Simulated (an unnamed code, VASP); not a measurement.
## Hg in VASP and in the unnamed code

Contents of INCAR:

```
SYSTEM = Hg
PREC = Accurate
ENCUT = 520
EDIFF = 1E-7
ISMEAR = -1
SIGMA = 0.1
LREAL = .False.
LASPH = .True.
NELM = 100
ALGO = Normal
ISIF = 2
LWAVE = .False.
LCHARG = .False.
GGA = PS
NBANDS = 12
```

File KPOINTS:

```
Automatic mesh
0
Gamma
  18 18 18
  0 0 0
```

Contents of POSCAR:

```
Hg
1.0
    1.6984910081      0.9806242407      2.1038969732
   -1.6984910081      0.9806242407      2.1038969732
    0.0000000000     -1.9612484815      2.1038969731
Hg
1
Direct
    0.0000000000      1.0000000000      1.0000000000
```

Input for the unnamed code:

```yaml
crystal:
  lattice:
    - [1.6984910234, 0.9806242496, 2.1038969646]
    - [-1.6984910234, 0.9806242496, 2.1038969646]
    - [0.0, -1.9612484992, 2.1038969645]
  atoms:
    - { symbol: Hg, position: [0.0, 0.0, 0.0] }
hamiltonian:
  xc: pbesol
  pseudopotentials:
    kind: paw
    paw:
      Hg: "pseudopotentials/Hg.paw"
basis:
  ecutwfc: 420
  fft_grid_basis: typed
kpoints:
  mp_grid: { grid: [18, 18, 18], shift: [0, 0, 0] }
magnetization:
  spin_polarized: false
scf:
  occupations: { method: fermi_dirac, width: 0.1 }
output:
  stress: true
```

Alike in both runs: task single point; functional PBEsol; k mesh 18 × 18 × 18; occupations fermi-dirac, width 0.1 eV; no spin polarisation.

|  | VASP | unnamed code |
| --- | --- | --- |
| version | VASP 6.6.1 | unnamed code |
| potentials or method | VASP PAW PBE potentials, release 64 (Hg) | plane waves (420 eV) with PAW, scalar-relativistic |
| plane-wave cutoff (eV) | 520 | 420 |
| valence electrons in the cell | 12 | 20 |

VASP gave:

| Item | Value |
| --- | --- |
| pressure (GPa) | 9.4 |
| traceless stress, the component that is largest in VASP (GPa) | 2.40 |

**Question.** Estimate the unnamed code's values.

**Answer.** Pressure (GPa): 8.6; traceless stress, the component that is largest in VASP (GPa): 2.09.

VASP's potentials were made for PBE, not for PBEsol, and the unnamed code warns of the same on its side. With one functional, cell and mesh, what is left measures potentials, basis and numerics. VASP's potentials hold 12 valence electrons a cell and the unnamed code's 20, so a difference there can come from the potentials and not from the codes.

Spin-orbit coupling is off throughout.
